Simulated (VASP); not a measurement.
Write the native input for VASP 6.6.1 that does the following.

```
Task                   : single point
Functional             : PBE
Potentials or basis    : VASP PAW PBE potentials, release 64 (Zn, Bi_d, O)
Cutoff                 : 520 eV
k mesh                 : 4 × 4 × 4
Occupations            : gaussian, width 0.1 eV
Spin                   : no spin polarisation
Dipole correction      : no
Further INCAR settings : ALGO = Normal; EDIFF = 1e-06; NBANDS = 36
```

The structure of Zn3BiO lies in POSCAR:

```
Zn3BiO
1.0
    4.2845239100      0.0000000000      0.0000000000
    0.0000000000      4.2845239100      0.0000000000
    0.0000000000      0.0000000000      4.2845239100
Zn Bi O
3 1 1
Direct
    0.0000000000      0.5000000000      0.5000000000
    0.5000000000      0.0000000000      0.5000000000
    0.5000000000      0.5000000000      0.0000000000
    0.0000000000      0.0000000000      0.0000000000
    0.5000000000      0.5000000000      0.5000000000
```

The cell was generated, and may not be a known phase.

One way to write it, as run:

INCAR

```
SYSTEM = Zn3BiO
ALGO = Normal ; EDIFF = 1E-6
ENCUT = 520 ; GGA = PE
ISIF = 2 ; ISMEAR = 0
LASPH = .True. ; LCHARG = .False.
LREAL = .False. ; LWAVE = .False.
NBANDS = 36 ; NELM = 100
PREC = Accurate ; SIGMA = 0.1
```

KPOINTS

```
k-points
0
Gamma
  4 4 4
  0 0 0
```

Potentials or basis: VASP PAW PBE potentials, release 64 (Zn, Bi_d, O).

Run with:

```bash
$ cat potpaw_PBE.64/Zn/POTCAR potpaw_PBE.64/Bi_d/POTCAR potpaw_PBE.64/O/POTCAR > POTCAR
$ mpirun -np 1 vasp_std > vasp.out
```

It gave:

```
Pressure               : 9.0 GPa
Band gap on the k mesh : zero (an odd number of electrons rules out a gap without spin polarisation)
```

Caveat: the k points lie up to 0.37 Å⁻¹ apart, too coarse for converged energies and pressures of a metal; spin-orbit coupling is left out, which moves the levels of the heavy elements.

It took 13 s on 1 thread of Intel Xeon 8481C, on a shared host, peak memory 0.18 GiB.
